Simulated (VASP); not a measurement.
A run of VASP 6.6.1 is set up as follows.

The input INCAR:

```
PREC = Accurate
ENCUT = 500
EDIFF = 1E-6
ISMEAR = 0
SIGMA = 0.2
LREAL = False
LASPH = True
NELM = 120
ALGO = Normal
ISIF = 2
LWAVE = False
LCHARG = True
GGA = PE
LELF = True
LVHAR = True
NBANDS = 30
GGA_COMPAT = False
```

File KPOINTS:

```
regular mesh
0
Gamma
  4 4 4
```

File POSCAR:

```
B3P2
1.0
    4.4434186440     -2.2733722405      0.0000000000
    4.4434186440      2.2733722405      0.0000000000
    0.0000000000      0.0000000000      5.2910095092
B P
6 4
Direct
    1.0174153576     -0.0174153576      0.4905946928
   -0.0174153576      1.0174153576     -0.0094053072
    0.4440814464      0.8427744898      0.4299682142
    0.5559185536      0.1572255102      0.9299682142
    0.8427744898      0.4440814464      0.9299682142
    0.1572255102      0.5559185536      0.4299682142
    0.5456771778      0.1455329072      0.5610344594
    0.4543228222      0.8544670928      0.0610344594
    0.1455329072      0.5456771778      0.0610344594
    0.8544670928      0.4543228222      0.5610344594
```

Potentials or basis: VASP PAW PBE potentials, release 64 (B, P).

Launch:

```bash
$ cat potpaw_PBE.64/B/POTCAR potpaw_PBE.64/P/POTCAR > POTCAR
$ mpirun -np 1 vasp_std > vasp.out
```

(1) Estimate the pressure.

(2) Estimate the largest force.

(3) Predict the band gap on the k mesh.

Answers

(1) 0.0 GPa.

(2) 0.027 eV/Å.

(3) zero (bands 19 and 20 overlap by 1.67 eV).

Caveat: the k points lie up to 0.39 Å⁻¹ apart, too coarse for converged energies and pressures of a metal.

Timing: the PBE single point behind this (10 atoms in its input) took 73 s on one MPI rank of Intel Xeon 8481C. The host was shared with other jobs.
